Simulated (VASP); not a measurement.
# HfO2 (Fm-3m) in VASP: a series of runs

Runs on HfO2. Level: RPBE. Tasks: single point.

Everything below comes from runs of VASP 6.6.1. Logs are shortened: lines on timing, memory, paths and dates and some standing lists are left out, and cuts for length are marked.

**1. The cell of the first run**

The structure is cubic, space group Fm-3m (No. 225). The conventional cell has a = 5.032 Å, b = 5.032 Å, c = 5.032 Å, α = 90.00°, β = 90.00°, γ = 90.00°. Within 2.9 Å of Hf (site symmetry m-3m) lie 8 O at 2.18 Å. Within 2.9 Å of O (site symmetry -43m) lie 4 Hf at 2.18 Å and 6 O at 2.52 Å.

**2. Single point, RPBE**

Input file INCAR:

```
SYSTEM = HfO2
ALGO = Normal
EDIFF = 1E-6
ENCUT = 600
GGA = RP
GGA_COMPAT = .False.
ISIF = 2
ISMEAR = 0
LASPH = .True.
LCHARG = .True.
LELF = .True.
LREAL = .False.
LVHAR = .True.
LWAVE = .False.
NBANDS = 18
NELM = 120
PREC = Accurate
SIGMA = 0.1
```

Input file KPOINTS:

```
k-points
0
Gamma
  6 6 6
  0 0 0
```

Input file POSCAR:

```
HfO2
1.0
    0.0000000000      2.5160796100      2.5160796100
    2.5160796100      0.0000000000      2.5160796100
    2.5160796100      2.5160796100      0.0000000000
Hf O
1 2
Direct
    0.0000000000      0.0000000000      0.0000000000
    0.7500000000      0.7500000000      0.7500000000
    0.2500000000      0.2500000000      0.2500000000
```

Potentials or basis: VASP PAW PBE potentials, release 64 (Hf_pv, O).

Launch:

```bash
$ cat potpaw_PBE.64/Hf_pv/POTCAR potpaw_PBE.64/O/POTCAR > POTCAR
$ mpirun -np 1 vasp_std > vasp.out
```

OUTCAR:

```text
SYSTEM = HfO2
   EDIFF = 1E-6
   ENCUT = 600
   GGA = RP
   ISIF = 2
   ISMEAR = 0
   LASPH = .True.
   LREAL = .False.
   NELM = 120
   PREC = Accurate

 ion  position               nearest neighbor table
   1  0.000  0.000  0.000-   2 2.18   2 2.18   2 2.18   2 2.18   3 2.18   3 2.18   3 2.18   3 2.18

   2  0.750  0.750  0.750-   1 2.18   1 2.18   1 2.18   1 2.18
   3  0.250  0.250  0.250-   1 2.18   1 2.18   1 2.18   1 2.18

  LATTYP: Found a face centered cubic cell.
 ALAT       =     5.0321592200

  Lattice vectors:

 A1 = (   0.0000000000,   2.5160796100,   2.5160796100)
 A2 = (   2.5160796100,   0.0000000000,   2.5160796100)
 A3 = (   2.5160796100,   2.5160796100,   0.0000000000)

Analysis of symmetry for initial positions (statically):
=====================================================================
 Subroutine PRICEL returns:
 Original cell was already a primitive cell.

 Routine SETGRP: Setting up the symmetry group for a
 face centered cubic supercell.

 Subroutine GETGRP returns: Found 48 space group operations
 (whereof 48 operations were pure point group operations)
 out of a pool of 48 trial point group operations.

The static configuration has the point symmetry O_h .

Analysis of symmetry for dynamics (positions and initial velocities):
=====================================================================
 Subroutine PRICEL returns:
 Original cell was already a primitive cell.

 Routine SETGRP: Setting up the symmetry group for a
 face centered cubic supercell.

 Subroutine GETGRP returns: Found 48 space group operations
 (whereof 48 operations were pure point group operations)
 out of a pool of 48 trial point group operations.

The dynamic configuration has the point symmetry O_h .

 Subroutine INISYM returns: Found 48 space group operations
 (whereof 48 operations are pure point group operations),
 and found     1 'primitive' translations

----------------------------------------------------------------------------------------

                                     Primitive cell

  volume of cell :      31.8569

  direct lattice vectors                    reciprocal lattice vectors
     0.000000000  2.516079610  2.516079610    -0.198721852  0.198721852  0.198721852
     2.516079610  0.000000000  2.516079610     0.198721852 -0.198721852  0.198721852
     2.516079610  2.516079610  0.000000000     0.198721852  0.198721852 -0.198721852

  length of vectors
     3.558273908  3.558273908  3.558273908     0.344196344  0.344196344  0.344196344

  position of ions in fractional coordinates (direct lattice)
     0.000000000  0.000000000  0.000000000
     0.750000000  0.750000000  0.750000000
     0.250000000  0.250000000  0.250000000

  ion indices of the primitive-cell ions
   primitive index   ion index
                 1           1
                 2           2
                 3           3

----------------------------------------------------------------------------------------

 KPOINTS: k-points

Automatic generation of k-mesh.
 Grid dimensions read from file:
 generate k-points for:    6    6    6

 Generating k-lattice:

  Cartesian coordinates                     Fractional coordinates (reciprocal lattice)
    -0.033120309  0.033120309  0.033120309     0.166666667  0.000000000  0.000000000
     0.033120309 -0.033120309  0.033120309     0.000000000  0.166666667  0.000000000
     0.033120309  0.033120309 -0.033120309     0.000000000  0.000000000  0.166666667

  Length of vectors
     0.057366057  0.057366057  0.057366057

  Shift w.r.t. Gamma in fractional coordinates (k-lattice)
     0.000000000  0.000000000  0.000000000

 Subroutine IBZKPT returns following result:
 ===========================================

 Found     16 irreducible k-points:

 Following reciprocal coordinates:
            Coordinates               Weight
  0.000000  0.000000  0.000000      1.000000
  0.166667  0.000000  0.000000      8.000000
  0.333333  0.000000  0.000000      8.000000
  0.500000  0.000000  0.000000      4.000000
  0.166667  0.166667  0.000000      6.000000
  0.333333  0.166667  0.000000     24.000000
[... 8 lines left out ...]
 -0.333333  0.333333  0.166667     24.000000
 -0.333333  0.500000  0.166667     12.000000
   k-points           NKPTS =     16   k-points in BZ     NKDIM =     16   number of bands    NBANDS=     18
   number of dos      NEDOS =    301   number of ions     NIONS =      3
   total plane-waves  NPLWV =  21952
   dimension x,y,z NGX =    28 NGY =   28 NGZ =   28
   dimension x,y,z NGXF=    56 NGYF=   56 NGZF=   56
   ions per type =               1   2
   NGX,Y,Z   is equivalent  to a cutoff of  13.08, 13.08, 13.08 a.u.
   NGXF,Y,Z  is equivalent  to a cutoff of  26.16, 26.16, 26.16 a.u.
 SYSTEM =  HfO2
   PREC   = accura    normal or accurate (medium, high low for compatibility)
   ISTART =      0    job   : 0-new  1-cont  2-samecut
   ICHARG =      2    charge: 1-file 2-atom 10-const
   ISPIN  =      1    spin polarized calculation?
   LNONCOLLINEAR =      F non collinear calculations
   LSORBIT =      F    spin-orbit coupling
   LASPH  =      T    aspherical Exc in radial PAW
   ENCUT  =  600.0 eV  44.10 Ry    6.64 a.u.   7.11  7.11  7.11*2*pi/ulx,y,z
   NELM   =    120;   NELMIN=  2; NELMDL= -5     # of ELM steps
   EDIFF  = 0.1E-05   stopping-criterion for ELM
   LREAL  =      F    real-space projection
   EDIFFG = 0.1E-04   stopping-criterion for IOM
   NSW    =      0    number of steps for IOM
   IBRION =     -1    ionic relax: 0-MD 1-quasi-New 2-CG
   NFREE  =      0    steps in history (QN), initial steepest desc. (CG)
   ISIF   =      2    stress and relaxation
   ISYM   =      2    0-nonsym 1-usesym 2-fastsym
   POTIM  = 0.5000    time-step for ionic-motion
   TEBEG  =    0.0;   TEEND  =   0.0 temperature during run
   PSTRESS=    0.0 pullay stress
   NELECT =      22.0000    total number of electrons
   NUPDOWN=      -1.0000    fix difference up-down
   EMIN   =  10.00;   EMAX   =-10.00  energy-range for DOS
   EFERMI =   0.00;   METHOD = LEGACY
   ISMEAR =     0;   SIGMA  =   0.10  broadening in eV -4-tet -1-fermi 0-gaus
   EFERMI_NEDOS =   21; number of points for ismear=-14 and -15
   IALGO  =     38    algorithm
   IMIX   =      4    mixing-type and parameters
     AMIX     =   0.40;   BMIX     =  1.00
     AMIX_MAG =   1.60;   BMIX_MAG =  1.00
  volume/ion in A,a.u.               =      10.62        71.66
  Fermi-wavevector in a.u.,A,eV,Ry     =   1.447043  2.734514 28.489682  2.093933
  Thomas-Fermi vector in A             =   2.565043
   LORBIT       =      0    0 simple, 1 ext, 2 COOP (PROOUT), +10 PAW based schemes
   GGA     = RP    functional components
   LHFCALC =     F    Hartree Fock is set to
   AEXX    =    0.0000 exact exchange contribution
   IVDW    =     0    specifies the selected vdW correction
   LEPSILON=     F    determine dielectric tensor
   LRPA    =     F    only Hartree local field effects (RPA)
 non-spin polarized calculation
 Gauss-broadening in eV      SIGMA  =   0.10
  energy-cutoff  :      600.00
  volume of cell :       31.86
 maximum number of plane-waves:      1090
   NGX = 15   NGY = 15   NGZ = 15

 number of electron      21.9999995 magnetization

 Free energy of the ion-electron system (eV)
  ---------------------------------------------------
  ext. energy  EPLUGINS =         0.00000000
  ---------------------------------------------------
  free energy    TOTEN  =       -28.86096558 eV

  energy without entropy =      -28.86096558  energy(sigma->0) =      -28.86096558

 E-fermi :   5.0757     XC(G=0): -11.7636

 val. band max:        4.6132922224   @ k =   0.5000   0.5000   0.0000
 cond. band min:       8.5862124070   @ k =   0.5000   0.5000   0.0000
 fundamental gap:      3.9729201847
 Fermi energy:         5.0756753391

 k-point     1 :       0.0000    0.0000    0.0000
  band No.  band energies     occupation
      1     -25.0250      2.00000
      2     -25.0250      2.00000
      3     -25.0250      2.00000
      4     -14.3318      2.00000
      5     -11.2288      2.00000
      6      -0.8535      2.00000
[... 10 lines left out ...]
     17      15.3366      0.00000
     18      18.3028      0.00000

 k-point     2 :       0.1667    0.0000    0.0000
  band No.  band energies     occupation
      1     -25.1514      2.00000
      2     -25.0387      2.00000
      3     -25.0387      2.00000
      4     -13.9615      2.00000
      5     -11.5187      2.00000
      6      -0.5878      2.00000
[... 10 lines left out ...]
     17      14.8916      0.00000
     18      18.2712      0.00000

 k-point     3 :       0.3333    0.0000    0.0000
  band No.  band energies     occupation
      1     -25.3885      2.00000
      2     -25.0658      2.00000
      3     -25.0658      2.00000
      4     -13.2871      2.00000
      5     -11.9083      2.00000
      6      -0.0458      2.00000
[... 10 lines left out ...]
     17      14.5150      0.00000
     18      17.2220      0.00000

 k-point     4 :       0.5000    0.0000    0.0000
  band No.  band energies     occupation
      1     -25.5003      2.00000
      2     -25.0793      2.00000
      3     -25.0793      2.00000
      4     -13.0819      2.00000
      5     -11.9116      2.00000
      6       0.2109      2.00000
[... 207 lines left out ...]
      4     -12.6501      2.00000
      5     -12.2519      2.00000
      6      -0.4286      2.00000
[... 10 lines left out ...]
     17      15.8972      0.00000
     18      18.2664      0.00000

 k-point    15 :      -0.3333    0.3333    0.1667
  band No.  band energies     occupation
      1     -25.3965      2.00000
      2     -25.2830      2.00000
      3     -25.1308      2.00000
      4     -12.5084      2.00000
      5     -12.2137      2.00000
      6      -0.4155      2.00000
[... 10 lines left out ...]
     17      16.7679      0.00000
     18      18.2595      0.00000

 k-point    16 :      -0.3333    0.5000    0.1667
  band No.  band energies     occupation
      1     -25.4396      2.00000
      2     -25.2548      2.00000
      3     -25.1608      2.00000
      4     -12.4337      2.00000
      5     -12.1917      2.00000
      6      -1.3333      2.00000
[... 10 lines left out ...]
     17      18.0649      0.00000
     18      18.2895      0.00000

------------------------ aborting loop because EDIFF is reached ----------------------------------------

  FORCE on cell =-STRESS in cart. coord.  units (eV):
  Direction    XX          YY          ZZ          XY          YZ          ZX
  --------------------------------------------------------------------------------------
  -------------------------------------------------------------------------------------
  Total        2.2408728      2.2408728      2.2408728      0.0000000      0.0000000      0.0000000
  in kB      112.7001929    112.7001929    112.7001929      0.0000000      0.0000000      0.0000000
  external PRESSURE =     112.7001929 kB  Pullay stress =       0.0000000 kB

 VOLUME and BASIS-vectors are now :
 -----------------------------------------------------------------------------
  energy-cutoff  :      600.00
  volume of cell :       31.86
      direct lattice vectors                 reciprocal lattice vectors
     0.000000000  2.516079610  2.516079610    -0.198721852  0.198721852  0.198721852
     2.516079610  0.000000000  2.516079610     0.198721852 -0.198721852  0.198721852
     2.516079610  2.516079610  0.000000000     0.198721852  0.198721852 -0.198721852

 POSITION                                       TOTAL-FORCE (eV/Angst)
 -----------------------------------------------------------------------------------
      0.00000      0.00000      0.00000        -0.000000     -0.000000     -0.000000
      3.77412      3.77412      3.77412         0.000000      0.000000      0.000000
      1.25804      1.25804      1.25804        -0.000000     -0.000000     -0.000000
 -----------------------------------------------------------------------------------
    total drift:                                0.000000      0.000000      0.000000

  FREE ENERGIE OF THE ION-ELECTRON SYSTEM (eV)
  ---------------------------------------------------
  free  energy   TOTEN  =       -28.8609655817 eV

  energy  without entropy=      -28.8609655817  energy(sigma->0) =      -28.86096558
```

Run time: 15 s. Hardware: 1 thread of Intel Xeon 8481C, shared host; peak memory 0.16 GiB.

Results:

```yaml
Free_energy: -28.8610 eV
Pressure: 11.3 GPa
Band_gap_on_the_k_mesh: 3.97 eV
```

Caveat: the cell stands under pressure; the PAW data sets were made with another functional, which shifts forces and pressure a little; spin-orbit coupling is left out, which moves the levels of the heavy elements.

[end of part 1 of 2]
